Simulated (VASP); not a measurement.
# Cs2Au2Br5Cl (a cell with a defect) in VASP: single point with r2SCAN

Aim: the single point of Cs2Au2Br5Cl (a cell with a defect) with r2SCAN.

Program: VASP 6.6.1. These are calculated values, not measurements. Logs are shortened: lines on timing, memory, paths and dates and some standing lists are left out, and cuts for length are marked.

### 1 The cell of the first run

The cell holds a defect, 10 atoms: a = 7.346 Å, b = 7.338 Å, c = 7.265 Å, α = 118.77°, β = 120.94°, γ = 90.21°.

### 2 Single point, r2SCAN, collinear spin, zero start

POSCAR reads:

```
Cs2Au2Br5Cl
1.0
   -3.7171500000      3.6416570000      5.1854400000
    3.7541550000     -3.5953350000      5.1787600000
    3.6821090000      3.5602940000     -5.1522240000
Cs Br Cl Au
2 5 1 2
Direct
    0.7556580000      0.2459950000      0.4962170000
    0.2470380000      0.7389800000      0.4910290000
    0.2832030000      0.2762690000      0.5412820000
    0.2572380000      0.7378490000      0.9974570000
    0.7440550000      0.2600840000      0.0109920000
    0.2021610000      0.1973830000      0.9974680000
    0.7922700000      0.8089140000      0.9977010000
    0.7445060000      0.7417890000      0.4937420000
    0.4912850000      0.4916510000      0.0002600000
    0.0077130000      0.9997120000      0.9998400000
```

INCAR.step1 reads:

```
PREC = Accurate
ENCUT = 520
ISMEAR = -1
SIGMA = 0.0674
LREAL = False
LASPH = True
NELM = 150
ISPIN = 2
MAGMOM = 0 0 0 0 0 0 0 0 0 0
LMAXMIX = 4
NELECT = 83.0
NBANDS = 56
GGA = PE
ALGO = Normal
EDIFF = 1E-4
LWAVE = True
LCHARG = False
```

INCAR.step2 reads:

```
PREC = Accurate
ENCUT = 520
EDIFF = 1E-7
ISMEAR = -1
SIGMA = 0.0674
LREAL = False
LASPH = True
NELM = 150
ALGO = Normal
ISIF = 2
LWAVE = False
LCHARG = False
ISPIN = 2
MAGMOM = 0 0 0 0 0 0 0 0 0 0
LORBIT = 11
LMAXMIX = 4
METAGGA = R2SCAN
LMIXTAU = True
NELECT = 83.0
NBANDS = 56
ISTART = 1
```

KPOINTS reads:

```
Automatic mesh
0
Gamma
  3 3 4
  0 0.5 0
```

Potentials or basis: VASP PAW PBE potentials, release 64 (Cs_sv, Br, Cl, Au).

Started as:

```bash
cat potpaw_PBE.64/Cs_sv/POTCAR potpaw_PBE.64/Br/POTCAR potpaw_PBE.64/Cl/POTCAR potpaw_PBE.64/Au/POTCAR > POTCAR
cp INCAR.step1 INCAR
mpirun -np 1 vasp_std > vasp.out
cp INCAR.step2 INCAR
mpirun -np 1 vasp_std > vasp.out
```

OUTCAR:

```text
PREC = Accurate
   ENCUT = 520
   EDIFF = 1E-7
   ISMEAR = -1
   LREAL = False
   LASPH = True
   NELM = 150
   ISIF = 2
   ISPIN = 2
   LORBIT = 11
   METAGGA = R2SCAN
   NELECT = 83.0
   ISTART = 1

 ion  position               nearest neighbor table
   1  0.756  0.246  0.496-
   2  0.247  0.739  0.491-
   3  0.283  0.276  0.541-   9 2.37  10 2.79
   4  0.257  0.738  0.997-   9 2.50  10 2.66
   5  0.744  0.260  0.011-   9 2.52  10 2.73
   6  0.202  0.197  0.997-  10 2.04   9 3.01
   7  0.792  0.809  0.998-  10 2.10
   8  0.745  0.742  0.494-   9 2.54  10 2.61
   9  0.491  0.492  0.000-   3 2.37   4 2.50   5 2.52   8 2.54   6 3.01
  10  0.008  1.000  1.000-   6 2.04   7 2.10   8 2.61   4 2.66   5 2.73   3 2.79

  LATTYP: Found a triclinic cell.
 ALAT       =    12.6054409762
 B/A-ratio  =     0.5713495351
 C/A-ratio  =     0.5899352445
 COS(alpha) =     0.0095608253
 COS(beta)  =     0.3002353783
 COS(gamma) =     0.8635706211

  Lattice vectors:

 A1 = (  -3.7521910000,  10.8436080000,   5.2186560000)
 A2 = (  -0.0350410000,   7.2019510000,   0.0332160000)
 A3 = (  -7.4362640000,   0.0350410000,  -0.0265360000)

Analysis of symmetry for initial positions (statically):
=====================================================================
 Subroutine PRICEL returns:
 Original cell was already a primitive cell.

 Routine SETGRP: Setting up the symmetry group for a
 triclinic supercell.

 Subroutine GETGRP returns: Found  1 space group operations
 (whereof  1 operations were pure point group operations)
 out of a pool of  2 trial point group operations.

The static configuration has the point symmetry C_1 .

Analysis of symmetry for dynamics (positions and initial velocities):
=====================================================================
 Subroutine PRICEL returns:
 Original cell was already a primitive cell.

 Routine SETGRP: Setting up the symmetry group for a
 triclinic supercell.

 Subroutine GETGRP returns: Found  1 space group operations
 (whereof  1 operations were pure point group operations)
 out of a pool of  2 trial point group operations.

The dynamic configuration has the point symmetry C_1 .

Analysis of structural, dynamic, and magnetic symmetry:
=====================================================================
 Subroutine PRICEL returns:
 Original cell was already a primitive cell.

 Routine SETGRP: Setting up the symmetry group for a
 triclinic supercell.

 Subroutine GETGRP returns: Found  1 space group operations
 (whereof  1 operations were pure point group operations)
 out of a pool of  2 trial point group operations.

The overall configuration has the point symmetry C_1 .

 Subroutine INISYM returns: Found  1 space group operations
 (whereof  1 operations are pure point group operations),
 and found     1 'primitive' translations

----------------------------------------------------------------------------------------

                                     Primitive cell

  volume of cell :     277.5149

  direct lattice vectors                    reciprocal lattice vectors
    -3.717150000  3.641657000  5.185440000     0.000310121  0.138410630  0.095866258
     3.754155000 -3.595335000  5.178760000     0.134134524  0.000209842  0.096006120
     3.682109000  3.560294000 -5.152224000     0.135137491  0.139513875 -0.001106050

  length of vectors
     7.346268292  7.337551953  7.264917907     0.168368459  0.164952386  0.194235646

  position of ions in fractional coordinates (direct lattice)
     0.755658000  0.245995000  0.496217000
     0.247038000  0.738980000  0.491029000
     0.283203000  0.276269000  0.541282000
     0.257238000  0.737849000  0.997457000
     0.744055000  0.260084000  0.010992000
     0.202161000  0.197383000  0.997468000
     0.792270000  0.808914000  0.997701000
     0.744506000  0.741789000  0.493742000
     0.491285000  0.491651000  0.000260000
     0.007713000  0.999712000  0.999840000
[... 66 lines left out ...]
   ions per type =               2   5   1   2
   NGX,Y,Z   is equivalent  to a cutoff of  12.67, 12.69, 12.36 a.u.
   NGXF,Y,Z  is equivalent  to a cutoff of  25.35, 25.38, 24.71 a.u.
 SYSTEM =  unknown system
   PREC   = accura    normal or accurate (medium, high low for compatibility)
   ISTART =      1    job   : 0-new  1-cont  2-samecut
   ICHARG =      0    charge: 1-file 2-atom 10-const
   ISPIN  =      2    spin polarized calculation?
   LNONCOLLINEAR =      F non collinear calculations
   LSORBIT =      F    spin-orbit coupling
   LASPH  =      T    aspherical Exc in radial PAW
   ENCUT  =  520.0 eV  38.22 Ry    6.18 a.u.  13.66 13.64 13.51*2*pi/ulx,y,z
   NELM   =    150;   NELMIN=  2; NELMDL=  0     # of ELM steps
   EDIFF  = 0.1E-06   stopping-criterion for ELM
   LREAL  =      F    real-space projection
   EDIFFG = 0.1E-05   stopping-criterion for IOM
   NSW    =      0    number of steps for IOM
   IBRION =     -1    ionic relax: 0-MD 1-quasi-New 2-CG
   NFREE  =      0    steps in history (QN), initial steepest desc. (CG)
   ISIF   =      2    stress and relaxation
   ISYM   =      2    0-nonsym 1-usesym 2-fastsym
   POTIM  = 0.5000    time-step for ionic-motion
   TEBEG  =    0.0;   TEEND  =   0.0 temperature during run
   PSTRESS=    0.0 pullay stress
   NELECT =      83.0000    total number of electrons
   NUPDOWN=      -1.0000    fix difference up-down
   EMIN   =  10.00;   EMAX   =-10.00  energy-range for DOS
   EFERMI =   0.00;   METHOD = LEGACY
   ISMEAR =    -1;   SIGMA  =   0.07  broadening in eV -4-tet -1-fermi 0-gaus
   EFERMI_NEDOS =   21; number of points for ismear=-14 and -15
   IALGO  =     38    algorithm
   IMIX   =      4    mixing-type and parameters
     AMIX     =   0.40;   BMIX     =  1.00
     AMIX_MAG =   1.60;   BMIX_MAG =  1.00
  volume/ion in A,a.u.               =      27.75       187.28
  Fermi-wavevector in a.u.,A,eV,Ry     =   1.094810  2.068891 16.308067  1.198609
  Thomas-Fermi vector in A             =   2.231122
   LORBIT       =     11    0 simple, 1 ext, 2 COOP (PROOUT), +10 PAW based schemes
   METAGGA = R2SCAN    functional components
   LHFCALC =     F    Hartree Fock is set to
   AEXX    =    0.0000 exact exchange contribution
   IVDW    =     0    specifies the selected vdW correction
   LEPSILON=     F    determine dielectric tensor
   LRPA    =     F    only Hartree local field effects (RPA)
 spin polarized calculation
  energy-cutoff  :      520.00
  volume of cell :      277.51
 maximum number of plane-waves:      7495
 NGX is ok and might be reduce to    54
   NGX = 27   NGY = 27   NGZ = 27

 number of electron      83.0000001 magnetization      -0.0000000

 number of electron      83.0000001 magnetization       0.0000000

 Free energy of the ion-electron system (eV)
  ---------------------------------------------------
  ext. energy  EPLUGINS =         0.00000000
  ---------------------------------------------------
  free energy    TOTEN  =      -226.61249779 eV

  energy without entropy =     -226.58562847  energy(sigma->0) =     -226.59906313

 E-fermi :   4.1045     XC(G=0):  -9.7333

 val. band max:        4.0569235180   @ k =  -0.3333   0.1667   0.0000
 cond. band min:       4.2791825768   @ k =   0.3333   0.5000   0.5000
 fundamental gap:      0.2222590587
 Fermi energy:         4.1044891308

 spin component 1

 k-point     1 :       0.0000    0.1667    0.0000
  band No.  band energies     occupation
      1     -19.0068      1.00000
      2     -18.9822      1.00000
      3     -14.1578      1.00000
      4     -13.0143      1.00000
      5     -12.8931      1.00000
      6     -12.6767      1.00000
[... 1053 lines left out ...]
     52       9.8119      0.00000
     53       9.9738      0.00000
 Fermi energy:         4.1044891308

 spin component 2

 k-point     1 :       0.0000    0.1667    0.0000
  band No.  band energies     occupation
      1     -19.0068      1.00000
      2     -18.9822      1.00000
      3     -14.1578      1.00000
      4     -13.0143      1.00000
      5     -12.8931      1.00000
      6     -12.6767      1.00000
[... 1053 lines left out ...]
     52       9.8119      0.00000
     53       9.9738      0.00000
 [bands above 53 left out]

------------------------ aborting loop because EDIFF is reached ----------------------------------------

  FORCE on cell =-STRESS in cart. coord.  units (eV):
  Direction    XX          YY          ZZ          XY          YZ          ZX
  --------------------------------------------------------------------------------------
  -------------------------------------------------------------------------------------
  Total       25.7375750     26.4144219     58.0765028     -0.2508790      0.0252439     -0.7389631
  in kB      148.5908160    152.4984582    335.2932409     -1.4484005      0.1457406     -4.2662577
  external PRESSURE =     212.1275050 kB  Pullay stress =       0.0000000 kB

 VOLUME and BASIS-vectors are now :
 -----------------------------------------------------------------------------
  energy-cutoff  :      520.00
  volume of cell :      277.51
      direct lattice vectors                 reciprocal lattice vectors
    -3.717150000  3.641657000  5.185440000     0.000310121  0.138410630  0.095866258
     3.754155000 -3.595335000  5.178760000     0.134134524  0.000209842  0.096006120
     3.682109000  3.560294000 -5.152224000     0.135137491  0.139513875 -0.001106050

 POSITION                                       TOTAL-FORCE (eV/Angst)
 -----------------------------------------------------------------------------------
     -0.05827      3.63409      2.63575         0.087116      0.033481     -0.073250
      3.66399     -0.00905      2.57811         0.108084     -0.086536      0.084541
      1.97751      1.96517      0.11046        -0.827477     -0.801650     -0.066173
      5.48655      1.83520      0.01591        -0.335854      0.458897     -0.043166
     -1.74889      1.81364      5.14853         0.420264     -0.310076      0.158814
      3.66233      3.57782     -3.06869        -0.018013     -0.029749     11.795475
      3.76545      3.52897      3.15706         0.216150     -0.049570     -9.663734
      1.83536      1.80212      5.15827        -1.152202     -1.142392      0.001728
      0.02051      0.02237      5.09233         1.355929      1.527974      0.199925
      7.40592     -0.00649      0.06586         0.146003      0.399621     -2.394161
 -----------------------------------------------------------------------------------
    total drift:                                0.001230     -0.000263     -0.000702

  FREE ENERGIE OF THE ION-ELECTRON SYSTEM (eV)
  ---------------------------------------------------
  free  energy   TOTEN  =      -226.6124977862 eV

  energy  without entropy=     -226.5856284727  energy(sigma->0) =     -226.59906313

 total charge

# of ion       s       p       d       tot
------------------------------------------
    1        1.850   4.734   0.037   6.620
    2        1.849   4.734   0.036   6.620
    3        1.621   3.317   0.051   4.989
    4        1.622   3.312   0.044   4.977
    5        1.622   3.312   0.039   4.974
    6        1.613   3.436   0.107   5.156
    7        1.612   3.425   0.084   5.121
    8        1.620   3.557   0.000   5.177
    9        0.572   0.350   8.867   9.789
   10        0.765   0.634   8.968  10.367
--------------------------------------------------
tot         14.746  30.811  18.233  63.790

 magnetization (x)

# of ion       s       p       d       tot
------------------------------------------
    1       -0.000  -0.000  -0.000  -0.000
    2        0.000  -0.000  -0.000   0.000
    3        0.000   0.000  -0.000   0.000
    4       -0.000  -0.000  -0.000  -0.000
    5       -0.000   0.000  -0.000   0.000
    6        0.000   0.000   0.000   0.000
    7        0.000   0.000   0.000   0.000
    8       -0.000   0.000   0.000   0.000
    9        0.000   0.000   0.000   0.000
   10       -0.000  -0.000  -0.000  -0.000
--------------------------------------------------
tot         -0.000   0.000  -0.000  -0.000
```

Run time: 36 min. Hardware: 1 thread of Intel Xeon Platinum 8488C (Sapphire Rapids), shared host; peak memory 0.88 GiB.

What came out:

```
Free energy                                           : -226.6125 eV
Largest force                                         : 11.796 eV/Å
Net moment                                            : 0.00 μB per cell
Valence electrons inside the program's atomic spheres : Cs 6.62; Br 4.99, 4.98, 4.97, 5.16, 5.12; Cl 5.18; Au 9.79, 10.37
```

Forces in eV/Å, atoms in the order of the input:
```
Cs   0.087  0.033 -0.073
Cs   0.108 -0.087  0.085
Br  -0.827 -0.802 -0.066
Br  -0.336  0.459 -0.043
Br   0.420 -0.310  0.159
Br  -0.018 -0.030 11.795
Br   0.216 -0.050 -9.664
Cl  -1.152 -1.142  0.002
Au   1.356  1.528  0.200
Au   0.146  0.400 -2.394
```

Levels at points of the mesh, in eV from the Fermi level:
Spin up:
```csv
k point,band 38,band 39,band 40,band 41,band 42,band 43,band 44,band 45,band 46,band 47
"(0.00, 0.50, 0.00)",-2.54,-2.37,-2.11,-1.04,-0.79,2.37,3.66,4.18,4.30,4.40
"(0.00, 0.50, 0.50)",-2.53,-2.44,-2.13,-1.02,-0.87,2.43,3.51,4.19,4.29,4.37
```
Spin down:
```csv
k point,band 39,band 40,band 41,band 42,band 43,band 44,band 45,band 46
"(0.00, 0.50, 0.00)",-2.37,-2.11,-1.04,-0.79,2.37,3.66,4.18,4.30
"(0.00, 0.50, 0.50)",-2.44,-2.13,-1.02,-0.87,2.43,3.51,4.19,4.29
```

Caveat: the cell carries a net charge on a neutralising background, which shifts energy and pressure; the cell is charged against a uniform background, so pressure and absolute levels hang on convention; no moment was typed at the start, so none could form; the PAW data sets were made with another functional, which shifts forces and pressure a little; spin-orbit coupling is left out, which moves the levels of the heavy elements.
